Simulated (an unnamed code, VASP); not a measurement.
## LaAl2N3: VASP beside the unnamed code

```
CELL_PARAMETERS angstrom
-1.69053 1.69053 6.30097
1.69053 -1.69053 6.30097
1.69053 1.69053 -6.30097
ATOMIC_POSITIONS crystal
La 0.00000 0.00000 0.00000
N 0.81625 0.81625 0.00000
N 0.18375 0.18375 0.00000
N 0.50000 0.50000 0.00000
Al 0.32760 0.32760 0.00000
Al 0.67240 0.67240 0.00000
```

Alike in both runs: task single point; functional r2SCAN; k mesh 8 × 8 × 8; occupations fermi-dirac, width 0.02 eV; no spin polarisation.

```csv
,VASP,unnamed code
version,VASP 6.6.1,unnamed code
potentials or method,"VASP PAW PBE potentials, release 64 (La, N, Al)","plane waves, PAW"
plane-wave cutoff (eV),520,500
valence electrons in the cell,32,32
```

```csv
,VASP,unnamed code,unnamed code less VASP
pressure (GPa),11.5,12.1,+0.61
rms of the force components (eV/Å),0.209,0.184,-0.0256
```

VASP's potentials were made for PBE, not for r2SCAN.

Spin-orbit coupling is off throughout.

Cost of the runs:

- unnamed code: 6.1 s of wall time on 2 threads of an Arm Neoverse V2, started by `dft run input.yaml --threads 2 --pin off --max-ram 3686MiB --backend cpu --events-out ev --progress --plain --runs-dir out`.

Each run was timed once on a host shared with other jobs, which can slow it. A run may also have computed things that aren't shown. The unnamed code was a development build.
